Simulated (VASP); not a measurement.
A run of VASP 6.6.1 is set up as follows.

File INCAR:

```
SYSTEM = MgSnN
PREC = Accurate
ENCUT = 600
EDIFF = 1E-6
ISMEAR = 0
SIGMA = 0.2
LREAL = .False.
LASPH = .True.
NELM = 60
ALGO = Normal
ISIF = 3
LWAVE = .False.
LCHARG = .False.
GGA = PE
IBRION = 2
NSW = 80
EDIFFG = -0.025
```

KPOINTS

```
regular mesh
0
Gamma
  8 4 4
  0 0 0
```

The input POSCAR:

```
MgSnN
1.0
   -3.1849483926      0.0496823627     -0.0029414073
   -0.0045202837      0.0050343768     -4.7136588055
    0.0993647253     -6.2830169545      0.0065518685
Mg Sn N
2 2 2
Direct
    0.0010641104     -0.0167709560      0.5022165273
   -0.0097787916      0.0100139328     -0.0041857928
    0.4918177746      0.5065846837      0.7479007518
    0.5143719892      0.4960498775      0.2457411098
    0.4890677231      0.0124730599      0.7519275352
    0.5134571942     -0.0083505978      0.2563998687
```

Potentials or basis: VASP PAW PBE potentials, release 64 (Mg, Sn_d, N).

The run is started by

```console
$ cat potpaw_PBE.64/Mg/POTCAR potpaw_PBE.64/Sn_d/POTCAR potpaw_PBE.64/N/POTCAR > POTCAR
$ mpirun -np 1 vasp_std > vasp.out
```

(1) Estimate the band gap on the k mesh.

(2) Predict the space group after relaxing (to 0.1 Å).

(3) What does it give for the relaxed cell?

Results:

(1) zero (bands 21 and 22 overlap by 3.09 eV).

(2) P4/mmm (No. 123).

(3) a = 3.109 Å, b = 4.804 Å, c = 6.216 Å, α = 90.00°, β = 90.04°, γ = 89.99°.

Caveat: spin-orbit coupling is left out, which moves the levels of the heavy elements.

Time and hardware: the PBE cell relaxation behind this (6 atoms in its input) took 10 min on one MPI rank of AMD EPYC 9R45 (Zen 5). The host was shared with other jobs.
